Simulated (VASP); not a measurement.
# MgSnO2 (P4/mmm) in VASP: single point with PBE

Aim: the single point of MgSnO2 with PBE.

All numbers are computed with VASP 6.6.1; they aren't measurements. Logs are shortened: lines on timing, memory, paths and dates and some standing lists are left out, and cuts for length are marked.

## Step 1: The cell of the first run

The structure is tetragonal, space group P4/mmm (No. 123). The conventional cell has a = 4.177 Å, b = 4.177 Å, c = 2.977 Å, α = 90.00°, β = 90.00°, γ = 90.00°. Mg (site symmetry 4/mmm) has 8 O at 2.56 Å and 4 Sn at 2.95 Å and 2 Mg at 2.98 Å within 3.4 Å. Sn (site symmetry 4/mmm) has 8 O at 2.56 Å and 4 Mg at 2.95 Å and 2 Sn at 2.98 Å within 3.4 Å. Within 3.4 Å of O (site symmetry mmm) lie 4 Mg at 2.56 Å and 4 Sn at 2.56 Å and 6 O at 2.95 to 2.98 Å.

The cell was generated, and may not be a known phase.

## Step 2: Single point, PBE

INCAR reads:

```
  PREC = Accurate
  ENCUT = 600
  EDIFF = 1E-6
  ISMEAR = 0
  SIGMA = 0.15
  LREAL = False
  LASPH = True
  NELM = 120
  ALGO = Normal
  ISIF = 2
  LWAVE = False
  LCHARG = False
  GGA = PE
  NBANDS = 22
  GGA_COMPAT = False
```

KPOINTS reads:

```
Automatic mesh
0
Gamma
  4 4 4
```

POSCAR reads:

```
MgSnO2
1.0
    4.1773639214      0.0000000000      0.0000000000
    0.0000000000      4.1773639214      0.0000000000
    0.0000000000      0.0000000000      2.9774124290
Mg Sn O
1 1 2
Direct
    0.0000000000      0.0000000000      0.0000000000
    0.5000000000      0.5000000000      0.0000000000
    0.0000000000      0.5000000000      0.5000000000
    0.5000000000      0.0000000000      0.5000000000
```

Potentials or basis: VASP PAW PBE potentials, release 64 (Mg, Sn_d, O).

On the command line:

```bash
$ cat potpaw_PBE.64/Mg/POTCAR potpaw_PBE.64/Sn_d/POTCAR potpaw_PBE.64/O/POTCAR > POTCAR
$ mpirun -np 1 vasp_std > vasp.out
```

OUTCAR:

```text
PREC = Accurate
   ENCUT = 600
   EDIFF = 1E-6
   ISMEAR = 0
   LREAL = False
   LASPH = True
   NELM = 120
   ISIF = 2
   GGA = PE

 ion  position               nearest neighbor table
   1  0.000  0.000  0.000-   3 2.56   4 2.56   3 2.56   4 2.56   3 2.56   3 2.56   4 2.56   4 2.56
                             2 2.95   2 2.95   2 2.95   2 2.95
   2  0.500  0.500  0.000-   3 2.56   4 2.56   3 2.56   4 2.56   4 2.56   4 2.56   3 2.56   3 2.56
                             1 2.95   1 2.95   1 2.95   1 2.95
   3  0.000  0.500  0.500-   1 2.56   2 2.56   1 2.56   2 2.56   1 2.56   1 2.56   2 2.56   2 2.56

   4  0.500  0.000  0.500-   1 2.56   2 2.56   1 2.56   2 2.56   2 2.56   2 2.56   1 2.56   1 2.56

  LATTYP: Found a simple tetragonal cell.
 ALAT       =     4.1773639214
 C/A-ratio  =     0.7127491128

  Lattice vectors:

 A1 = (   4.1773639214,   0.0000000000,   0.0000000000)
 A2 = (   0.0000000000,   4.1773639214,   0.0000000000)
 A3 = (   0.0000000000,   0.0000000000,   2.9774124290)

Analysis of symmetry for initial positions (statically):
=====================================================================
 Subroutine PRICEL returns:
 Original cell was already a primitive cell.

 Routine SETGRP: Setting up the symmetry group for a
 simple tetragonal supercell.

 Subroutine GETGRP returns: Found 16 space group operations
 (whereof 16 operations were pure point group operations)
 out of a pool of 16 trial point group operations.

The static configuration has the point symmetry D_4h.

Analysis of symmetry for dynamics (positions and initial velocities):
=====================================================================
 Subroutine PRICEL returns:
 Original cell was already a primitive cell.

 Routine SETGRP: Setting up the symmetry group for a
 simple tetragonal supercell.

 Subroutine GETGRP returns: Found 16 space group operations
 (whereof 16 operations were pure point group operations)
 out of a pool of 16 trial point group operations.

The dynamic configuration has the point symmetry D_4h.

 Subroutine INISYM returns: Found 16 space group operations
 (whereof 16 operations are pure point group operations),
 and found     1 'primitive' translations

----------------------------------------------------------------------------------------

                                     Primitive cell

  volume of cell :      51.9569

  direct lattice vectors                    reciprocal lattice vectors
     4.177363921  0.000000000  0.000000000     0.239385416  0.000000000  0.000000000
     0.000000000  4.177363921  0.000000000     0.000000000  0.239385416  0.000000000
     0.000000000  0.000000000  2.977412429     0.000000000  0.000000000  0.335862103

  length of vectors
     4.177363921  4.177363921  2.977412429     0.239385416  0.239385416  0.335862103

  position of ions in fractional coordinates (direct lattice)
     0.000000000  0.000000000  0.000000000
     0.500000000  0.500000000  0.000000000
     0.000000000  0.500000000  0.500000000
     0.500000000  0.000000000  0.500000000

  ion indices of the primitive-cell ions
   primitive index   ion index
                 1           1
                 2           2
                 3           3
                 4           4

----------------------------------------------------------------------------------------

 KPOINTS: Automatic mesh

Automatic generation of k-mesh.
 Grid dimensions read from file:
 generate k-points for:    4    4    4

 Generating k-lattice:

  Cartesian coordinates                     Fractional coordinates (reciprocal lattice)
     0.059846354  0.000000000  0.000000000     0.250000000  0.000000000  0.000000000
     0.000000000  0.059846354  0.000000000     0.000000000  0.250000000  0.000000000
     0.000000000  0.000000000  0.083965526     0.000000000  0.000000000  0.250000000

  Length of vectors
     0.059846354  0.059846354  0.083965526

  Shift w.r.t. Gamma in fractional coordinates (k-lattice)
     0.000000000  0.000000000  0.000000000

 Subroutine IBZKPT returns following result:
 ===========================================

 Found     18 irreducible k-points:

 Following reciprocal coordinates:
            Coordinates               Weight
  0.000000  0.000000  0.000000      1.000000
  0.250000  0.000000  0.000000      4.000000
  0.500000  0.000000  0.000000      2.000000
  0.250000  0.250000  0.000000      4.000000
  0.500000  0.250000  0.000000      4.000000
  0.500000  0.500000  0.000000      1.000000
[... 10 lines left out ...]
  0.500000  0.250000  0.500000      4.000000
  0.500000  0.500000  0.500000      1.000000
   k-points           NKPTS =     18   k-points in BZ     NKDIM =     18   number of bands    NBANDS=     22
   number of dos      NEDOS =    301   number of ions     NIONS =      4
   total plane-waves  NPLWV =  31104
   dimension x,y,z NGX =    36 NGY =   36 NGZ =   24
   dimension x,y,z NGXF=    72 NGYF=   72 NGZF=   48
   ions per type =               1   1   2
   NGX,Y,Z   is equivalent  to a cutoff of  14.33, 14.33, 13.40 a.u.
   NGXF,Y,Z  is equivalent  to a cutoff of  28.65, 28.65, 26.80 a.u.
 SYSTEM =  unknown system
   PREC   = accura    normal or accurate (medium, high low for compatibility)
   ISTART =      0    job   : 0-new  1-cont  2-samecut
   ICHARG =      2    charge: 1-file 2-atom 10-const
   ISPIN  =      1    spin polarized calculation?
   LNONCOLLINEAR =      F non collinear calculations
   LSORBIT =      F    spin-orbit coupling
   LASPH  =      T    aspherical Exc in radial PAW
   ENCUT  =  600.0 eV  44.10 Ry    6.64 a.u.   8.34  8.34  5.95*2*pi/ulx,y,z
   NELM   =    120;   NELMIN=  2; NELMDL= -5     # of ELM steps
   EDIFF  = 0.1E-05   stopping-criterion for ELM
   LREAL  =      F    real-space projection
   EDIFFG = 0.1E-04   stopping-criterion for IOM
   NSW    =      0    number of steps for IOM
   IBRION =     -1    ionic relax: 0-MD 1-quasi-New 2-CG
   NFREE  =      0    steps in history (QN), initial steepest desc. (CG)
   ISIF   =      2    stress and relaxation
   ISYM   =      2    0-nonsym 1-usesym 2-fastsym
   POTIM  = 0.5000    time-step for ionic-motion
   TEBEG  =    0.0;   TEEND  =   0.0 temperature during run
   PSTRESS=    0.0 pullay stress
   NELECT =      28.0000    total number of electrons
   NUPDOWN=      -1.0000    fix difference up-down
   EMIN   =  10.00;   EMAX   =-10.00  energy-range for DOS
   EFERMI =   0.00;   METHOD = LEGACY
   ISMEAR =     0;   SIGMA  =   0.15  broadening in eV -4-tet -1-fermi 0-gaus
   EFERMI_NEDOS =   21; number of points for ismear=-14 and -15
   IALGO  =     38    algorithm
   IMIX   =      4    mixing-type and parameters
     AMIX     =   0.40;   BMIX     =  1.00
     AMIX_MAG =   1.60;   BMIX_MAG =  1.00
  volume/ion in A,a.u.               =      12.99        87.66
  Fermi-wavevector in a.u.,A,eV,Ry     =   1.332231  2.517552 24.148168  1.774840
  Thomas-Fermi vector in A             =   2.461182
   LORBIT       =      0    0 simple, 1 ext, 2 COOP (PROOUT), +10 PAW based schemes
   GGA     = PE    functional components
   LHFCALC =     F    Hartree Fock is set to
   AEXX    =    0.0000 exact exchange contribution
   IVDW    =     0    specifies the selected vdW correction
   LEPSILON=     F    determine dielectric tensor
   LRPA    =     F    only Hartree local field effects (RPA)
 non-spin polarized calculation
 Gauss-broadening in eV      SIGMA  =   0.15
  energy-cutoff  :      600.00
  volume of cell :       51.96
 maximum number of plane-waves:      1780
 NGX is ok and might be reduce to    36
   NGX = 17   NGY = 17   NGZ = 11

 number of electron      27.9999991 magnetization

 Free energy of the ion-electron system (eV)
  ---------------------------------------------------
  ext. energy  EPLUGINS =         0.00000000
  ---------------------------------------------------
  free energy    TOTEN  =       -19.28999743 eV

  energy without entropy =      -19.28691742  energy(sigma->0) =      -19.28845743

 E-fermi :   7.7252     XC(G=0): -10.9839

 val. band max:        7.6935183121   @ k =   0.0000   0.0000   0.0000
 cond. band min:       7.8180692767   @ k =   0.5000   0.5000   0.0000
 fundamental gap:      0.1245509647
 Fermi energy:         7.7252259347

 k-point     1 :       0.0000    0.0000    0.0000
  band No.  band energies     occupation
      1     -14.4718      2.00000
      2     -14.3275      2.00000
      3     -14.2657      2.00000
      4     -14.1038      2.00000
      5     -14.1038      2.00000
      6     -11.5551      2.00000
[... 14 lines left out ...]
     21      17.4481      0.00000
     22      18.9577      0.00000

 k-point     2 :       0.2500    0.0000    0.0000
  band No.  band energies     occupation
      1     -14.4697      2.00000
      2     -14.2987      2.00000
      3     -14.2692      2.00000
      4     -14.1080      2.00000
      5     -14.1036      2.00000
      6     -11.3470      2.00000
[... 14 lines left out ...]
     21      17.7653      0.00000
     22      18.7419      0.00000

 k-point     3 :       0.5000    0.0000    0.0000
  band No.  band energies     occupation
      1     -14.4677      2.00000
      2     -14.2728      2.00000
      3     -14.2701      2.00000
      4     -14.1122      2.00000
      5     -14.1034      2.00000
      6     -10.8156      2.00000
[... 14 lines left out ...]
     21      18.9033      0.00000
     22      20.3050      0.00000
[... 326 lines left out ...]
 k-point    17 :       0.5000    0.2500    0.5000
  band No.  band energies     occupation
      1     -14.3775      2.00000
      2     -14.3277      2.00000
      3     -14.2559      2.00000
      4     -14.1808      2.00000
      5     -14.0398      2.00000
      6     -10.1872      2.00000
[... 14 lines left out ...]
     21      17.8712      0.00000
     22      18.8851      0.00000

 k-point    18 :       0.5000    0.5000    0.5000
  band No.  band energies     occupation
      1     -14.3760      2.00000
      2     -14.3760      2.00000
      3     -14.2595      2.00000
      4     -14.1702      2.00000
      5     -14.0361      2.00000
      6     -10.0477      2.00000
[... 14 lines left out ...]
     21      16.4656      0.00000
     22      21.7527      0.00000

------------------------ aborting loop because EDIFF is reached ----------------------------------------

  FORCE on cell =-STRESS in cart. coord.  units (eV):
  Direction    XX          YY          ZZ          XY          YZ          ZX
  --------------------------------------------------------------------------------------
  -------------------------------------------------------------------------------------
  Total       -0.0570724     -0.0570724     -0.1074351      0.0000000      0.0000000      0.0000000
  in kB       -1.7599210     -1.7599210     -3.3129361      0.0000000      0.0000000      0.0000000
  external PRESSURE =      -2.2775927 kB  Pullay stress =       0.0000000 kB

 VOLUME and BASIS-vectors are now :
 -----------------------------------------------------------------------------
  energy-cutoff  :      600.00
  volume of cell :       51.96
      direct lattice vectors                 reciprocal lattice vectors
     4.177363921  0.000000000  0.000000000     0.239385416  0.000000000  0.000000000
     0.000000000  4.177363921  0.000000000     0.000000000  0.239385416  0.000000000
     0.000000000  0.000000000  2.977412429     0.000000000  0.000000000  0.335862103

 POSITION                                       TOTAL-FORCE (eV/Angst)
 -----------------------------------------------------------------------------------
      0.00000      0.00000      0.00000         0.000000      0.000000      0.000000
      2.08868      2.08868      0.00000         0.000000      0.000000      0.000000
      0.00000      2.08868      1.48871         0.000000      0.000000      0.000000
      2.08868      0.00000      1.48871         0.000000      0.000000      0.000000
 -----------------------------------------------------------------------------------
    total drift:                                0.000000      0.000000      0.000000

  FREE ENERGIE OF THE ION-ELECTRON SYSTEM (eV)
  ---------------------------------------------------
  free  energy   TOTEN  =       -19.2899974315 eV

  energy  without entropy=      -19.2869174247  energy(sigma->0) =      -19.28845743
```

It took 27 s on 1 thread of Intel Xeon 8481C, shared host; peak memory 0.19 GiB.

What came out:

| Quantity | Value |
| --- | --- |
| Free energy | -19.2900 eV |
| Pressure | -0.2 GPa |
| Band gap on the k mesh | zero (bands 14 and 15 overlap by 0.12 eV) |

Caveat: the k points lie up to 0.53 Å⁻¹ apart; semilocal functionals underestimate gaps, and a narrow one can read as zero; spin-orbit coupling is left out, which moves the levels of the heavy elements.

The gap in the log of VASP goes by the Fermi energy; the results here count the filled bands.